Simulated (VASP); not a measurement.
TiHg, 2 atoms in the cell. It takes space group P4/mmm (No. 123, tetragonal). The conventional cell has a = 3.009 Å, b = 3.009 Å, c = 3.718 Å, α = 90.00°, β = 90.00°, γ = 90.00°. Ti (site symmetry 4/mmm) has 8 Hg at 2.83 Å and 6 Ti at 3.01 to 3.72 Å within 3.8 Å. Within 3.8 Å of Hg (site symmetry 4/mmm) lie 8 Ti at 2.83 Å and 6 Hg at 3.01 to 3.72 Å.  This cell differs from its parent crystal: strain +0.000 along x and y, -0.080 along z.

| Item | Value |
| --- | --- |
| Program | VASP 6.6.1 |
| Task | single point |
| Functional | r2SCAN |
| Potentials or basis | VASP PAW PBE potentials, release 64 (Ti_sv, Hg_sv_GW) |
| Cutoff | 600 eV |
| k mesh | 16 × 16 × 12 |
| Occupations | gaussian, width 0.15 eV |
| Spin | no spin polarisation |
| Dipole correction | no |
| Further INCAR settings | ALGO = Normal; EDIFF = 1e-06; NBANDS = 23 |

Potentials or basis: VASP PAW PBE potentials, release 64 (Ti_sv, Hg_sv_GW).

Command:

```sh
$ cat potpaw_PBE.64/Ti_sv/POTCAR potpaw_PBE.64/Hg_sv_GW/POTCAR > POTCAR
$ cp INCAR.step1 INCAR
$ mpirun -np 1 vasp_std > vasp.out
$ cp INCAR.step2 INCAR
$ mpirun -np 1 vasp_std > vasp.out
```

Hardware: 1 thread of Intel(R) Xeon(R) 6975P-C (Granite Rapids), on a shared host.

**Question.** How long does it take, and how much memory?

**Answer.** Run time: 5.3 min on 1 thread of Intel(R) Xeon(R) 6975P-C (Granite Rapids) (shared host), peak memory 0.46 GiB. Counts: k points 315.
